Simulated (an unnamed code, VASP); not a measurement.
## Two plane-wave programs on Nb3P

```
Nb P
1.0
    -1.89514    1.89514    4.59743
     1.89514   -1.89514    4.59743
     1.89514    1.89514   -4.59743
Nb P
3 1
Direct
  0.50000 0.50000 0.00000
  0.25000 0.75000 0.50000
  0.75000 0.25000 0.50000
  0.00000 0.00000 0.00000
```

Alike in both runs: functional PBE; k mesh 16 × 16 × 16; occupations gaussian, width 0.1 eV; no spin polarisation.

The unnamed code relaxed the structure, and its values are those at the end. VASP's run is a single point on that final structure, the one shown.

```csv
,VASP,unnamed code
version,VASP 6.6.1,unnamed code
potentials or method,"VASP PAW PBE potentials, release 64 (Nb_sv, P), cutoff 520 eV","scalar-relativistic, plane waves, PAW"
valence electrons in the cell,44,44
```

```csv
,VASP,unnamed code,unnamed code less VASP
gap on the k mesh at the Fermi level (eV),none,none,-
pressure (GPa),-0.3,0.0,+0.31
```

A gap of «none» marks a metal or a gap that the smearing closes.

Cost of the runs:

|  | unnamed code | VASP |
| --- | --- | --- |
| wall time | 279 s | not given |
| run on | 1 thread | 1 core |
| processor | Intel Xeon Platinum 8259CL (Skylake/Cascade Lake) | AMD EPYC 9R45 (Zen 5) |
| launch command | `dft run input.yaml --threads 1 --pin off --max-ram 2560MiB --backend cpu --events-out ev --progress --plain --runs-dir out` | `mpirun -np 1 vasp_std > vasp.out` |

Each run was timed once on a shared host, so it is rough. The unnamed code's time covers its whole relaxation, of 6 steps. The unnamed code was a development build.
